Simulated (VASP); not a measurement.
YbSi2:

```
Yb Si
1.0
     4.08580    0.00000    0.00000
    -2.04290    3.53841    0.00000
     0.00000    0.00000    4.11215
Yb Si
1 2
Cartesian
  0.0000 0.0000 0.0000
  2.0429 1.1795 2.0561
  0.0000 2.3589 2.0561
```

```yaml
Program: VASP 6.6.1
Task: relaxation of volume and atoms at fixed shape
Functional: LDA
Potentials_or_basis: VASP PAW PBE potentials, release 64 (Yb, Si)
Cutoff: 600 eV
k_mesh: 7 × 7 × 6
Occupations: fermi-dirac, width 0.05 eV
Spin: no spin polarisation
```

At the start: pressure -8.2 GPa; volume 19.82 Å³/atom.

Problem. Where does the relaxation end?

Solution. Over 3 steps the energy falls by 66.7 meV/atom and the volume is 17.55 Å³/atom (-11.4 %); space group P6/mmm (No. 191, to 0.1 Å) before and after.

Step by step:
```
step  energy change (eV)  largest force (eV/Å)  pressure (GPa)  volume (Å³)
   1              0.0000                0.0000           -8.19        59.45
   2             -0.1861                0.0000            3.07        51.15
   3             -0.2000                0.0000           -0.08        52.66
```

Final structure:
```
Yb Si
1.0
     3.92386    0.00000    0.00000
    -1.96193    3.39816    0.00000
     0.00000    0.00000    3.94916
Yb Si
1 2
Direct
  0.00000 0.00000 0.00000
  0.66667 0.33333 0.50000
  0.33333 0.66667 0.50000
```

Caveat: the PAW data sets were made with another functional, which shifts forces and pressure a little.

Run time: the LDA cell relaxation behind this (3 atoms in its input) needed 15 min (wall time) on one MPI rank of Intel Xeon 8481C. Launch command: `mpirun -np 1 vasp_std > vasp.out`. The host was shared, so the time is rough.
